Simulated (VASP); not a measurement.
# SiO2 (P4_12_12) in VASP: settings compared, part 2 of 2

VASP 6.6.1. The steps go on from the part before.

### Step 3. Relaxation of cell and atoms, LDA

INCAR

```
PREC = Accurate
ENCUT = 600
EDIFF = 1E-7
ISMEAR = -1
SIGMA = 0.05
LREAL = F
LASPH = T
NELM = 120
ALGO = Normal
ISIF = 3
LWAVE = F
LCHARG = F
IBRION = 2
NSW = 60
EDIFFG = -0.01
GGA_COMPAT = F
NELMIN = 4
```

KPOINTS

```
Automatic mesh
0
Gamma
  6 6 4
```

POSCAR

```
SiO2
1.0
    4.9820000000      0.0000000000      0.0000000000
    0.0000000000      4.9820000000      0.0000000000
    0.0000000000      0.0000000000      6.9630000000
Si O
4 8
Direct
    0.7989700000      0.2010300000      0.7500000000
    0.7010300000      0.7010300000      0.5000000000
    0.2010300000      0.7989700000      0.2500000000
    0.2989700000      0.2989700000      0.0000000000
    0.1034700000      0.2398900000      0.8218700000
    0.2601100000      0.6034700000      0.0718700000
    0.8965300000      0.7601100000      0.3218700000
    0.7398900000      0.3965300000      0.5718700000
    0.6034700000      0.2601100000      0.9281300000
    0.7601100000      0.8965300000      0.6781300000
    0.3965300000      0.7398900000      0.4281300000
    0.2398900000      0.1034700000      0.1781300000
```

Potentials or basis: VASP PAW LDA potentials, release 64 (Si, O).

The run is started by

```console
$ cat potpaw_LDA.64/Si/POTCAR potpaw_LDA.64/O/POTCAR > POTCAR
$ mpirun -np 1 vasp_std > vasp.out
```

Wall time 68 min (1 thread of Oxide Virtual Turin-like, shared host); peak memory 0.3 GiB.

Results (log left out):

```
Free energy                           : -103.7946 eV
Relaxed volume                        : 13.78 Å³/atom
Relaxed cell                          : a = 4.922 Å, b = 4.922 Å, c = 6.828 Å, α = 90.00°, β = 90.00°, γ = 90.00°
Space group after relaxing (to 0.1 Å) : P4_12_12 (No. 92)
Energy gained by relaxing             : 1.1 meV/atom
Ionic steps                           : 53
Pressure after relaxing               : 0.0 GPa
Largest force after relaxing          : 0.008 eV/Å
Band gap on the k mesh                : 5.57 eV
```

Forces in eV/Å, atoms in the order of the input:
```
Si   0.002 -0.002  0.000
Si  -0.002 -0.002  0.000
Si  -0.002  0.002  0.000
Si   0.002  0.002  0.000
O   -0.005  0.000 -0.006
O    0.000 -0.005 -0.006
O    0.005  0.000 -0.006
O    0.000  0.005 -0.006
O   -0.005  0.000  0.006
O    0.000  0.005  0.006
O    0.005  0.000  0.006
O    0.000 -0.005  0.006
```

The path:
```csv
step,energy change (eV),largest force (eV/Å),pressure (GPa),volume (Å³)
1,0.0000,0.1823,0.32,172.82
3,-0.0021,0.0325,0.10,172.99
5,-0.0024,0.0237,-0.20,173.22
7,-0.0034,0.0233,-0.08,172.87
9,-0.0036,0.0340,-0.02,172.67
11,-0.0052,0.0558,-0.11,171.95
13,-0.0058,0.1302,-0.25,170.85
15,-0.0063,0.1103,-0.25,170.53
17,-0.0067,0.0931,-0.22,169.25
19,-0.0071,0.0583,-0.18,169.69
21,-0.0080,0.0627,0.20,169.43
23,-0.0084,0.0492,0.25,169.41
25,-0.0091,0.0969,0.09,169.67
27,-0.0096,0.0350,0.03,169.69
29,-0.0097,0.0167,-0.07,169.79
31,-0.0100,0.0159,-0.05,169.71
33,-0.0103,0.0158,0.04,169.39
35,-0.0104,0.0219,-0.03,169.48
37,-0.0105,0.0440,-0.10,169.43
39,-0.0107,0.0328,-0.12,169.35
41,-0.0110,0.0209,-0.21,169.01
43,-0.0114,0.0324,0.05,168.39
45,-0.0119,0.0288,0.02,168.00
47,-0.0133,0.0158,-0.13,166.27
49,-0.0133,0.0343,0.25,165.02
51,-0.0135,0.0233,0.03,165.42
53,-0.0136,0.0079,0.01,165.42
```

Final structure:
```yaml
crystal:
  lattice:
    - [4.92188, 0.00000, 0.00000]
    - [0.00000, 4.92188, 0.00000]
    - [0.00000, 0.00000, 6.82837]
  atoms:
    - { symbol: Si, position: [0.80767, 0.19233, 0.75000] }
    - { symbol: Si, position: [0.69233, 0.69233, 0.50000] }
    - { symbol: Si, position: [0.19233, 0.80767, 0.25000] }
    - { symbol: Si, position: [0.30767, 0.30767, 0.00000] }
    - { symbol: O, position: [0.11920, 0.23606, 0.81418] }
    - { symbol: O, position: [0.26394, 0.61920, 0.06418] }
    - { symbol: O, position: [0.88080, 0.76394, 0.31418] }
    - { symbol: O, position: [0.73606, 0.38080, 0.56418] }
    - { symbol: O, position: [0.61920, 0.26394, 0.93582] }
    - { symbol: O, position: [0.76394, 0.88080, 0.68582] }
    - { symbol: O, position: [0.38080, 0.73606, 0.43582] }
    - { symbol: O, position: [0.23606, 0.11920, 0.18582] }
```

Levels at points of the mesh, in eV from the valence-band top:
```csv
k point,band 29,band 30,band 31,band 32,band 33,band 34,band 35,band 36
"(0.00, 0.00, 0.00)",-0.69,-0.33,-0.33,0.00,5.57,8.60,8.60,9.23
"(0.50, 0.00, 0.00)",-0.67,-0.67,-0.51,-0.51,7.66,7.66,9.01,9.01
"(0.50, 0.50, 0.00)",-0.60,-0.60,-0.53,-0.53,8.56,8.56,8.68,8.68
"(0.00, 0.00, 0.50)",-0.57,-0.57,-0.39,-0.39,6.87,6.87,9.13,9.13
"(0.50, 0.00, 0.50)",-0.93,-0.93,-0.19,-0.19,8.03,8.03,8.85,8.85
"(0.50, 0.50, 0.50)",-0.59,-0.59,-0.59,-0.59,9.04,9.04,9.04,9.04
```

### Step 4. Single point, PBE

INCAR

```
SYSTEM = SiO2
PREC = Accurate ; ENCUT = 600
EDIFF = 1E-6 ; ISMEAR = -1
SIGMA = 0.05 ; LREAL = .False.
LASPH = .True. ; NELM = 120
ALGO = Normal ; ISIF = 2
LWAVE = .False. ; LCHARG = .False.
GGA = PE ; NBANDS = 44
GGA_COMPAT = .False.
```

KPOINTS

```
regular mesh
0
Gamma
  3 3 3
  0 0 0
```

POSCAR is that of step 3.

Potentials or basis: VASP PAW PBE potentials, release 64 (Si, O).

The run is started by

```console
$ cat potpaw_PBE.64/Si/POTCAR potpaw_PBE.64/O/POTCAR > POTCAR
$ mpirun -np 1 vasp_std > vasp.out
```

Run time: 77 s. Hardware: 1 thread of Oxide Virtual Turin-like, shared host; peak memory 0.24 GiB.

Results (log left out):

```yaml
Free_energy: -94.8344 eV
Pressure: 6.2 GPa
Largest_force: 0.403 eV/Å
Band_gap_on_the_k_mesh: 5.76 eV
```

Forces in eV/Å, atoms in the order of the input:
```
Si   0.120 -0.120  0.000
Si  -0.120 -0.120  0.000
Si  -0.120  0.120  0.000
Si   0.120  0.120  0.000
O    0.089 -0.079 -0.385
O    0.079  0.089 -0.385
O   -0.089  0.079 -0.385
O   -0.079 -0.089 -0.385
O    0.089  0.079  0.385
O    0.079 -0.089  0.385
O   -0.089 -0.079  0.385
O   -0.079  0.089  0.385
```

Stress tensor (GPa, compression positive):
```
5.98 0.00 0.00
0.00 5.98 0.00
0.00 0.00 6.60
```

Levels at points of the mesh, in eV from the valence-band top:
| k point | band 29 | band 30 | band 31 | band 32 | band 33 | band 34 | band 35 | band 36 |
| --- | --- | --- | --- | --- | --- | --- | --- | --- |
| (0.00, 0.00, 0.00) | -0.66 | -0.27 | -0.27 | 0.00 | 5.76 | 8.87 | 8.87 | 9.28 |

Caveat: the k points lie up to 0.42 Å⁻¹ apart.

### Step 5. Single point, LDA

This run uses another cell than the first one, of 14.02 Å³/atom.

INCAR

```
  PREC = Accurate
  ENCUT = 600
  EDIFF = 1E-6
  ISMEAR = -1
  SIGMA = 0.05
  LREAL = False
  LASPH = True
  NELM = 120
  ALGO = Normal
  ISIF = 2
  LWAVE = False
  LCHARG = True
  LELF = True
  LVHAR = True
  NBANDS = 44
  GGA_COMPAT = False
```

KPOINTS

```
Automatic mesh
0
Gamma
  6 6 4
```

POSCAR

```
SiO2
1.0
    4.9458718686      0.0000000000      0.0000000000
    0.0000000000      4.9458718686      0.0000000000
    0.0000000000      0.0000000000      6.8753079242
Si O
4 8
Direct
    0.8041082804      0.1958917196      0.7500000000
    0.6958917196      0.6958917196      0.5000000000
    0.1958917196      0.8041082804      0.2500000000
    0.3041082804      0.3041082804      0.0000000000
    0.1128044432      0.2374274702      0.8169327542
    0.2625725298      0.6128044432      0.0669327542
    0.8871955568      0.7625725298      0.3169327542
    0.7374274702      0.3871955568      0.5669327542
    0.6128044432      0.2625725298      0.9330672458
    0.7625725298      0.8871955568      0.6830672458
    0.3871955568      0.7374274702      0.4330672458
    0.2374274702      0.1128044432      0.1830672458
```

Potentials or basis: VASP PAW LDA potentials, release 64 (Si, O).

The run is started by

```console
$ cat potpaw_LDA.64/Si/POTCAR potpaw_LDA.64/O/POTCAR > POTCAR
$ mpirun -np 1 vasp_std > vasp.out
```

It took 7.6 min on 1 thread of Oxide Virtual Turin-like, shared host; peak memory 0.31 GiB.

The run converged. Its results:

```yaml
Free_energy: -103.7804 eV
Pressure: 0.3 GPa
Largest_force: 0.026 eV/Å
Band_gap_on_the_k_mesh: 5.55 eV
```

Forces in eV/Å, atoms in the order of the input:
```
Si   0.019 -0.019  0.000
Si  -0.019 -0.019  0.000
Si  -0.019  0.019  0.000
Si   0.019  0.019  0.000
O    0.017 -0.002 -0.014
O    0.002  0.017 -0.014
O   -0.017  0.002 -0.014
O   -0.002 -0.017 -0.014
O    0.017  0.002  0.014
O    0.002 -0.017  0.014
O   -0.017 -0.002  0.014
O   -0.002  0.017  0.014
```

Stress tensor (GPa, compression positive):
```
0.33 0.00 0.00
0.00 0.33 0.00
0.00 0.00 0.25
```

Levels at points of the mesh, in eV from the valence-band top:
```
           k point  band 30  band 31  band 32  band 33  band 34  band 35
(0.00, 0.00, 0.00)    -0.31    -0.31     0.00     5.55     8.61     8.61
(0.50, 0.00, 0.00)    -0.66    -0.50    -0.50     7.62     7.62     9.02
(0.50, 0.50, 0.00)    -0.60    -0.54    -0.54     8.54     8.54     8.69
(0.00, 0.00, 0.50)    -0.55    -0.40    -0.40     6.83     6.83     9.17
(0.50, 0.00, 0.50)    -0.94    -0.18    -0.18     8.00     8.00     8.77
(0.50, 0.50, 0.50)    -0.61    -0.61    -0.61     9.04     9.04     9.04
```

### Step 6. The runs side by side

| task | level | potentials or basis | cell | k mesh | gap on the mesh (eV) | pressure (GPa) | relaxed volume (Å³/atom) | largest force (eV/Å) |
| --- | --- | --- | --- | --- | --- | --- | --- | --- |
| relaxation of cell and atoms | PBE+D4 | VASP PAW PBE potentials, release 64 (Si, O) | relaxed from a = 4.982, b = 4.982, c = 6.963 Å, 12 atoms, atomic positions A | 6 × 6 × 4 | 5.69 | 0.1 | 13.48 | 0.01 |
| relaxation of cell and atoms | LDA | VASP PAW LDA potentials, release 64 (Si, O) | relaxed from a = 4.982, b = 4.982, c = 6.963 Å, 12 atoms, atomic positions A | 6 × 6 × 4 | 5.57 | 0.0 | 13.78 | 0.01 |
| single point | PBE | VASP PAW PBE potentials, release 64 (Si, O) | a = 4.982, b = 4.982, c = 6.963 Å, 12 atoms, atomic positions A | 3 × 3 × 3 | 5.76 | 6.2 | - | 0.40 |
| single point | LDA | VASP PAW LDA potentials, release 64 (Si, O) | a = 4.946, b = 4.946, c = 6.875 Å, 12 atoms, atomic positions B | 6 × 6 × 4 | 5.55 | 0.3 | - | 0.03 |

Alike in all rows: no spin polarisation; cutoff (eV) 600; smearing fermi-dirac 0.05 eV.

Caveats: some runs use coarse meshes.

Absolute energies hang on the potentials; compare differences alone.
